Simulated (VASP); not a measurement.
TiPt3, 4 atoms in the cell. It takes space group P4/mmm (No. 123, tetragonal). Conventional cell: a = 3.782 Å, b = 3.782 Å, c = 4.024 Å, α = 90.00°, β = 90.00°, γ = 90.00°. Within 3.5 Å of Ti (site symmetry 4/mmm) lie 12 Pt at 2.67 to 2.76 Å. Pt (site symmetry mmm) has 8 Pt at 2.67 to 2.76 Å and 4 Ti at 2.76 Å within 3.5 Å. Pt (site symmetry 4/mmm) has 4 Ti at 2.67 Å and 8 Pt at 2.76 Å within 3.5 Å.  This cell differs from its parent crystal: biaxial strain in the a-b plane: -3.0 %, then relaxed in part.

- Program: VASP 6.6.1
- Task: single point
- Functional: PBEsol
- Potentials or basis: VASP PAW PBE potentials, release 64 (Ti_sv, Pt)
- Cutoff: 520 eV
- k mesh: 14 × 14 × 14
- Occupations: gaussian, width 0.1 eV
- Spin: no spin polarisation
- Dipole correction: no
- Further INCAR settings: ALGO = Fast; EDIFF = 1e-06; NBANDS = 29

Potentials or basis: VASP PAW PBE potentials, release 64 (Ti_sv, Pt).

Run with:

```console
$ cat potpaw_PBE.64/Ti_sv/POTCAR potpaw_PBE.64/Pt/POTCAR > POTCAR
$ mpirun -np 1 vasp_std > vasp.out
```

Hardware: 1 thread of Intel Xeon 8259CL, with other jobs on the host.

Question: Estimate the wall time of this run.

Answer: Run time: 24 min on 1 thread of Intel Xeon 8259CL (shared host), peak memory 0.5 GiB. Counts: scf iterations 31, k points 288.
